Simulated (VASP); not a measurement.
# BeTe (Imm2) in VASP: single point with HSE06

Aim: the single point of BeTe with HSE06.

Program: VASP 6.6.1. These are calculated values, not measurements. Logs are shortened: lines on timing, memory, paths and dates and some standing lists are left out, and cuts for length are marked.

### 1 The cell of the first run

Symmetry: Imm2, No. 44, orthorhombic system. The conventional cell has a = 3.940 Å, b = 4.061 Å, c = 5.657 Å, α = 90.00°, β = 90.00°, γ = 90.00°. Be (site symmetry mm2) has 4 Te at 2.44 to 2.46 Å within 3.2 Å. Te (site symmetry mm2) has 4 Be at 2.44 to 2.46 Å within 3.2 Å.

### 2 Single point, HSE06 (shear xy strain -3.0%)

Contents of POSCAR:

```
BeTe
1.0
   -0.0428536366      2.8286228760      2.8286228760
    2.8286228760     -0.0428536366      2.8286228760
    2.7857692395      2.7857692395      0.0000000000
Be Te
1 1
Direct
   -0.0016618570     -0.0016618570      0.0016618570
    0.2516618570      0.2516618570      0.2483381430
```

Contents of INCAR.step1:

```
PREC     = Accurate       # precision mode
ENCUT    = 520            # plane-wave cutoff, eV
EDIFF    = 1E-5           # SCF threshold, eV
ISMEAR   = 0              # smearing method
SIGMA    = 0.01           # smearing width, eV
LREAL    = False          # projectors in reciprocal space
LASPH    = True           # aspherical terms in the spheres
NELM     = 80             # most SCF steps
ALGO     = Normal         # electronic algorithm
ISIF     = 2              # what is computed and relaxed
LWAVE    = True           # write WAVECAR
LCHARG   = False          # write CHGCAR
GGA      = PE             # functional
NBANDS   = 11             # bands
```

Contents of INCAR.step2:

```
PREC     = Accurate       # precision mode
ENCUT    = 520            # plane-wave cutoff, eV
EDIFF    = 1E-6           # SCF threshold, eV
ISMEAR   = 0              # smearing method
SIGMA    = 0.01           # smearing width, eV
LREAL    = False          # projectors in reciprocal space
LASPH    = True           # aspherical terms in the spheres
NELM     = 80             # most SCF steps
ALGO     = Normal         # electronic algorithm
ISIF     = 2              # what is computed and relaxed
LWAVE    = False          # write WAVECAR
LCHARG   = False          # write CHGCAR
GGA      = PE             # functional
LHFCALC  = True           # exact exchange
HFSCREEN = 0.2079         # screening, 1/A
PRECFOCK = Normal       
ISTART   = 1            
NBANDS   = 11             # bands
```

Contents of KPOINTS:

```
regular mesh
0
Gamma
  6 6 6
```

Potentials or basis: VASP PAW PBE potentials, release 64 (Be, Te).

Command:

```sh
> cat potpaw_PBE.64/Be/POTCAR potpaw_PBE.64/Te/POTCAR > POTCAR
> cp INCAR.step1 INCAR
> mpirun -np 1 vasp_std > vasp.out
> cp INCAR.step2 INCAR
> mpirun -np 1 vasp_std > vasp.out
```

OUTCAR:

```text
PREC = Accurate
   ENCUT = 520
   EDIFF = 1E-6
   ISMEAR = 0
   LREAL = False
   LASPH = True
   NELM = 80
   ISIF = 2
   GGA = PE
   LHFCALC = True
   HFSCREEN = 0.2079
   PRECFOCK = Normal
   ISTART = 1

 ion  position               nearest neighbor table
   1  0.998  0.998  0.002-   2 2.44   2 2.44   2 2.46   2 2.46
   2  0.252  0.252  0.248-   1 2.44   1 2.44   1 2.46   1 2.46

  LATTYP: Found a body centered orthorhombic cell.
 ALAT       =     3.9396726401
 B/A-ratio  =     1.0307661065
 C/A-ratio  =     1.4359684849

  Lattice vectors:

 A1 = (   0.0428536366,  -2.8286228760,  -2.8286228760)
 A2 = (  -0.0428536365,   2.8286228761,  -2.8286228760)
 A3 = (   2.8286228760,  -0.0428536366,   2.8286228760)

Analysis of symmetry for initial positions (statically):
=====================================================================
 Subroutine PRICEL returns:
 Original cell was already a primitive cell.

 Routine SETGRP: Setting up the symmetry group for a
 body centered orthorhombic supercell.

 Subroutine GETGRP returns: Found  4 space group operations
 (whereof  4 operations were pure point group operations)
 out of a pool of  8 trial point group operations.

The static configuration has the point symmetry C_2v.

Analysis of symmetry for dynamics (positions and initial velocities):
=====================================================================
 Subroutine PRICEL returns:
 Original cell was already a primitive cell.

 Routine SETGRP: Setting up the symmetry group for a
 body centered orthorhombic supercell.

 Subroutine GETGRP returns: Found  4 space group operations
 (whereof  4 operations were pure point group operations)
 out of a pool of  8 trial point group operations.

The dynamic configuration has the point symmetry C_2v.

 Subroutine INISYM returns: Found  4 space group operations
 (whereof  4 operations are pure point group operations),
 and found     1 'primitive' translations

----------------------------------------------------------------------------------------

                                     Primitive cell

  volume of cell :      45.2538

  direct lattice vectors                    reciprocal lattice vectors
    -0.042853637  2.828622876  2.828622876    -0.174126446  0.174126446  0.176764462
     2.828622876 -0.042853637  2.828622876     0.174126446 -0.174126446  0.176764462
     2.785769239  2.785769239  0.000000000     0.179483639  0.179483639 -0.176764462

  length of vectors
     4.000506366  4.000506366  3.939672640     0.303126563  0.303126563  0.309312832

  position of ions in fractional coordinates (direct lattice)
     0.998338143  0.998338143  0.001661857
     0.251661857  0.251661857  0.248338143

  ion indices of the primitive-cell ions
   primitive index   ion index
                 1           1
                 2           2

----------------------------------------------------------------------------------------

 KPOINTS: regular mesh

Automatic generation of k-mesh.
 Grid dimensions read from file:
 generate k-points for:    6    6    6

 Generating k-lattice:

  Cartesian coordinates                     Fractional coordinates (reciprocal lattice)
    -0.029021074  0.029021074  0.029460744     0.166666667  0.000000000  0.000000000
     0.029021074 -0.029021074  0.029460744     0.000000000  0.166666667  0.000000000
     0.029913940  0.029913940 -0.029460744     0.000000000  0.000000000  0.166666667

  Length of vectors
     0.050521094  0.050521094  0.051552139

  Shift w.r.t. Gamma in fractional coordinates (k-lattice)
     0.000000000  0.000000000  0.000000000

 Subroutine IBZKPT returns following result:
 ===========================================

 Found     46 irreducible k-points:

 Following reciprocal coordinates:
            Coordinates               Weight
  0.000000  0.000000  0.000000      1.000000
  0.166667 -0.000000  0.000000      4.000000
  0.333333  0.000000  0.000000      4.000000
  0.500000 -0.000000  0.000000      2.000000
  0.166667  0.166667  0.000000      2.000000
  0.333333  0.166667  0.000000      4.000000
[... 16 lines left out ...]
 -0.166667  0.333333  0.166667      4.000000
  0.500000  0.500000  0.166667      4.000000
 [... further k-points ...]
   k-points           NKPTS =     46   k-points in BZ     NKDIM =    216   number of bands    NBANDS=     11
   number of dos      NEDOS =    301   number of ions     NIONS =      2
   total plane-waves  NPLWV =  27000
   dimension x,y,z NGX =    30 NGY =   30 NGZ =   30
   dimension x,y,z NGXF=    60 NGYF=   60 NGZF=   60
   ions per type =               1   1
   NGX,Y,Z   is equivalent  to a cutoff of  12.47, 12.47, 12.66 a.u.
   NGXF,Y,Z  is equivalent  to a cutoff of  24.93, 24.93, 25.32 a.u.
 SYSTEM =  unknown system
   PREC   = accura    normal or accurate (medium, high low for compatibility)
   ISTART =      1    job   : 0-new  1-cont  2-samecut
   ICHARG =      0    charge: 1-file 2-atom 10-const
   ISPIN  =      1    spin polarized calculation?
   LNONCOLLINEAR =      F non collinear calculations
   LSORBIT =      F    spin-orbit coupling
   LASPH  =      T    aspherical Exc in radial PAW
   ENCUT  =  520.0 eV  38.22 Ry    6.18 a.u.   7.44  7.44  7.33*2*pi/ulx,y,z
   NELM   =     80;   NELMIN=  2; NELMDL=  0     # of ELM steps
   EDIFF  = 0.1E-05   stopping-criterion for ELM
   LREAL  =      F    real-space projection
   EDIFFG = 0.1E-04   stopping-criterion for IOM
   NSW    =      0    number of steps for IOM
   IBRION =     -1    ionic relax: 0-MD 1-quasi-New 2-CG
   NFREE  =      0    steps in history (QN), initial steepest desc. (CG)
   ISIF   =      2    stress and relaxation
   ISYM   =      3    0-nonsym 1-usesym 2-fastsym
   POTIM  = 0.5000    time-step for ionic-motion
   TEBEG  =    0.0;   TEEND  =   0.0 temperature during run
   PSTRESS=    0.0 pullay stress
   NELECT =       8.0000    total number of electrons
   NUPDOWN=      -1.0000    fix difference up-down
   EMIN   =  10.00;   EMAX   =-10.00  energy-range for DOS
   EFERMI =   0.00;   METHOD = LEGACY
   ISMEAR =     0;   SIGMA  =   0.01  broadening in eV -4-tet -1-fermi 0-gaus
   EFERMI_NEDOS =   21; number of points for ismear=-14 and -15
   IALGO  =     38    algorithm
   IMIX   =      1    mixing-type and parameters
     AMIX     =   0.40;   BMIX     =  1.00
     AMIX_MAG =   1.60;   BMIX_MAG =  1.00
  volume/ion in A,a.u.               =      22.63       152.69
  Fermi-wavevector in a.u.,A,eV,Ry     =   0.918797  1.736275 11.485880  0.844188
  Thomas-Fermi vector in A             =   2.043919
   LORBIT       =      0    0 simple, 1 ext, 2 COOP (PROOUT), +10 PAW based schemes
   GGA     = PE    functional components
   LHFCALC =     T    Hartree Fock is set to
   PRECFOCK=normal    Normal, Fast or Accurate (Low or Medium for compatibility)
   ENCUT4O =  -1.0   cutoff for four orbital integrals eV
   NKREDX  =     1    reduce k-point grid by
   NKREDY  =     1    reduce k-point grid by
   NKREDZ  =     1    reduce k-point grid by
   AEXX    =    0.2500 exact exchange contribution
   HFSCREEN=    0.2079 screening length (either q_TF or 0.3 A-1)
   HFSCREENC=   0.2079 screening length for correlation (either q_TF or 0.3 A-1)
   ENCUTFOCK=  -1.0 apply spherical cutoff to Coloumb kernel
   IVDW    =     0    specifies the selected vdW correction
   LEPSILON=     F    determine dielectric tensor
   LRPA    =     F    only Hartree local field effects (RPA)
 non-spin polarized calculation
 Gauss-broadening in eV      SIGMA  =   0.01
  energy-cutoff  :      520.00
  volume of cell :       45.25
 maximum number of plane-waves:      1243
 NGX is ok and might be reduce to    30
  NGX = 24; NGY = 24; NGZ = 24

 number of electron       8.0000000 magnetization

 Free energy of the ion-electron system (eV)
  ---------------------------------------------------
  ext. energy  EPLUGINS =         0.00000000
  ---------------------------------------------------
  free energy    TOTEN  =        -8.74414467 eV

  energy without entropy =       -8.74414467  energy(sigma->0) =       -8.74414467

 E-fermi :   4.6786     XC(G=0):  -7.5244

 val. band max:        4.5918452569   @ k =   0.0000   0.0000   0.0000
 cond. band min:       7.0884500011   @ k =   0.5000   0.5000   0.0000
 fundamental gap:      2.4966047442
 Fermi energy:         4.6785890487

 k-point     1 :       0.0000    0.0000    0.0000
  band No.  band energies     occupation
      1      -8.8854      2.00000
      2       4.3583      2.00000
      3       4.4621      2.00000
      4       4.5918      2.00000
      5       8.7157      0.00000
      6       8.8003      0.00000
      7       9.1136      0.00000
      8       9.2037      0.00000
      9      13.8237      0.00000
     10      15.7281      0.00000
     11      15.7415      0.00000

 k-point     2 :       0.1667   -0.0000    0.0000
  band No.  band energies     occupation
      1      -8.6108      2.00000
      2       2.2822      2.00000
      3       4.0690      2.00000
      4       4.2049      2.00000
      5       8.7735      0.00000
      6       9.4656      0.00000
      7       9.6530      0.00000
      8      11.0185      0.00000
      9      14.4069      0.00000
     10      14.5486      0.00000
     11      14.6802      0.00000

 k-point     3 :       0.3333    0.0000    0.0000
  band No.  band energies     occupation
      1      -7.9250      2.00000
      2      -0.3770      2.00000
      3       3.5325      2.00000
      4       3.6251      2.00000
      5       8.4999      0.00000
      6       9.9651      0.00000
      7      10.1084      0.00000
      8      13.3092      0.00000
      9      14.7043      0.00000
     10      15.0966      0.00000
     11      15.3094      0.00000
[... 267 lines left out ...]
 k-point    23 :      -0.1667    0.3333    0.1667
  band No.  band energies     occupation
      1      -7.3952      2.00000
      2      -0.2409      2.00000
      3       1.1913      2.00000
      4       2.4176      2.00000
      5       9.3129      0.00000
      6      10.3965      0.00000
      7      10.8377      0.00000
      8      13.3193      0.00000
      9      15.5665      0.00000
     10      15.9072      0.00000
     11      18.1874      0.00000

 k-point    24 :       0.5000    0.5000    0.1667
  band No.  band energies     occupation
      1      -7.0140      2.00000
      2      -0.7076      2.00000
      3       1.1699      2.00000
      4       1.8029      2.00000
      5       7.5773      0.00000
      6       9.5891      0.00000
      7      13.4613      0.00000
      8      13.7250      0.00000
      9      16.3995      0.00000
     10      17.6507      0.00000
     11      18.2162      0.00000

 [... further k-points ...]

------------------------ aborting loop because EDIFF is reached ----------------------------------------

  FORCE on cell =-STRESS in cart. coord.  units (eV):
  Direction    XX          YY          ZZ          XY          YZ          ZX
  --------------------------------------------------------------------------------------
  -------------------------------------------------------------------------------------
  Total       -0.2519233     -0.2519233     -0.2695392      0.4450311      0.0000000      0.0000000
  in kB       -8.9191503     -8.9191503     -9.5428288     15.7559841      0.0000000      0.0000000
  external PRESSURE =      -9.1270431 kB  Pullay stress =       0.0000000 kB

 VOLUME and BASIS-vectors are now :
 -----------------------------------------------------------------------------
  energy-cutoff  :      520.00
  volume of cell :       45.25
      direct lattice vectors                 reciprocal lattice vectors
    -0.042853637  2.828622876  2.828622876    -0.174126446  0.174126446  0.176764462
     2.828622876 -0.042853637  2.828622876     0.174126446 -0.174126446  0.176764462
     2.785769239  2.785769239  0.000000000     0.179483639  0.179483639 -0.176764462

 POSITION                                       TOTAL-FORCE (eV/Angst)
 -----------------------------------------------------------------------------------
      2.78577      2.78577      5.64784        -0.000000     -0.000000      0.001607
      1.39288      1.39288      1.42371         0.000000      0.000000     -0.001607
 -----------------------------------------------------------------------------------
    total drift:                                0.000000      0.000000      0.000238

  FREE ENERGIE OF THE ION-ELECTRON SYSTEM (eV)
  ---------------------------------------------------
  free  energy   TOTEN  =        -8.7441446709 eV

  energy  without entropy=       -8.7441446709  energy(sigma->0) =       -8.74414467
```

Run time: 63 min. Hardware: 1 thread of Intel Xeon 8259CL, shared host; peak memory 0.31 GiB.

What came out:

```
Free energy            : -8.7441 eV
Pressure               : -0.9 GPa
Band gap on the k mesh : 2.50 eV (least direct gap 4.12 eV)
```

Stress tensor (GPa, compression positive):
```
-0.89  1.58  0.00
 1.58 -0.89  0.00
 0.00  0.00 -0.95
```

Levels at points of the mesh, in eV from the valence-band top:
```csv
k point,band 2,band 3,band 4,band 5,band 6,band 7
"(0.00, 0.00, 0.00)",-0.23,-0.13,0.00,4.12,4.21,4.52
"(0.50, 0.00, 0.00)",-6.14,-1.28,-1.20,3.79,5.36,5.49
"(0.50, 0.50, 0.00)",-5.70,-3.12,-2.76,2.50,3.34,10.79
"(0.00, 0.00, 0.50)",-6.13,-1.43,-1.37,3.55,5.24,5.36
"(0.50, 0.00, 0.50)",-5.70,-2.94,-2.94,2.55,3.28,10.81
```

Caveat: the cell differs from its parent crystal (shear xy strain -3.0%); the PAW data sets were made with another functional, which shifts forces and pressure a little; spin-orbit coupling is left out, which moves the levels of the heavy elements. A k mesh can miss the band edges.
